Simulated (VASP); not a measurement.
**HgTe: relaxation of cell and atoms with LDA**

The system is HgTe.

```xyz
6
Lattice="4.6554 0.0000 0.0000 -2.3277 4.0317 0.0000 0.0000 0.0000 10.4232" Properties=species:S:1:pos:R:3 pbc="T T T"
Hg    0.7359    1.2746    0.0000
Hg   -1.5918    2.7571    6.9488
Hg    3.1837    0.0000    3.4744
Te    1.1303    1.9577    5.2116
Te   -1.1974    2.0740    1.7372
Te    2.3949    0.0000    8.6860
```

| Quantity | Value |
| --- | --- |
| Program | VASP 6.6.1 |
| Task | relaxation of cell and atoms |
| Functional | LDA |
| Potentials or basis | VASP PAW LDA potentials, release 64 (Hg, Te) |
| Cutoff | 600 eV |
| k mesh | 6 × 6 × 4 |
| Occupations | gaussian, width 0.02 eV |
| Spin | no spin polarisation |
| Dipole correction | no |
| Further INCAR settings | ALGO = Normal; EDIFF = 1e-06; IBRION = 2; EDIFFG = -0.01; NSW = 80; ISIF = 3 |

The relaxed volume is 28.81 Å³/atom and the relaxed cell is a = 4.448 Å, b = 4.448 Å, c = 10.090 Å, α = 90.00°, β = 90.00°, γ = 120.00°. The space group after relaxing (to 0.05 Å) is P3_121 (No. 152) and the energy gained by relaxing is 45.3 meV/atom. The ionic steps are 15, the pressure after relaxing is 0.0 GPa and the largest force after relaxing is 0.003 eV/Å. The band gap on the k mesh is 0.34 eV, indirect (least direct gap 0.57 eV).

Forces on the atoms (eV/Å):
```
Hg   0.001  0.002  0.000
Hg   0.001 -0.002  0.000
Hg  -0.003  0.000  0.000
Te  -0.002 -0.003  0.000
Te  -0.002  0.003  0.000
Te   0.003  0.000  0.000
```

Step by step:
```
step  energy change (eV)  largest force (eV/Å)  pressure (GPa)  volume (Å³)
   1              0.0000                0.0542           -2.91       195.64
   2             -0.1030                0.6131            1.25       179.32
   3             -0.1193                0.4195           -0.05       183.43
   4             -0.1441                0.3692           -0.02       181.92
   5             -0.2002                0.2329            0.12       177.42
   6             -0.2313                0.1448            0.93       168.63
   7             -0.2161                0.2626           -1.49       174.12
   8             -0.2396                0.1362           -0.03       170.63
   9             -0.2455                0.1226            0.01       170.79
  10             -0.2592                0.0824            0.07       171.27
  11             -0.2699                0.0381            0.17       172.25
  12             -0.2610                0.0948           -1.02       176.04
  13             -0.2707                0.0073           -0.12       173.10
  14             -0.2714                0.0008            0.02       172.71
  15             -0.2717                0.0032           -0.05       172.86
```

Final structure:
```
Hg Te
1.0
     4.44777    0.00000    0.00000
    -2.22388    3.85188    0.00000
     0.00000    0.00000   10.08961
Hg Te
3 3
Direct
  0.36035 0.36035 0.00000
  0.00000 0.63965 0.66667
  0.63965 0.00000 0.33333
  0.45028 0.45028 0.50000
  0.00000 0.54972 0.16667
  0.54972 0.00000 0.83333
```

Levels at points of the mesh, in eV from the valence-band top:
```
           k point  band 23  band 24  band 25  band 26  band 27  band 28  band 29  band 30  band 31  band 32
(0.00, 0.00, 0.00)    -1.19    -1.19    -0.23    -0.22    -0.22     0.34     2.10     2.10     3.34     3.34
(0.50, 0.00, 0.00)    -2.56    -2.39    -1.60    -1.18    -0.97     0.35     1.22     1.64     2.86     3.86
(0.00, 0.00, 0.50)    -1.34    -1.24    -0.23    -0.23     0.00     1.37     1.37     2.00     2.86     4.01
(0.50, 0.00, 0.50)    -2.78    -2.13    -2.11    -1.24    -1.02     0.77     1.20     2.35     3.02     3.81
```

It took 36 min on 1 thread of Intel(R) Xeon(R) Platinum 8259CL CPU @ 2.50GHz (Skylake/Cascade Lake), on a shared host, peak memory 0.4 GiB.

Caveat: spin-orbit coupling is left out, which moves the levels of the heavy elements. A k mesh can miss the band edges.
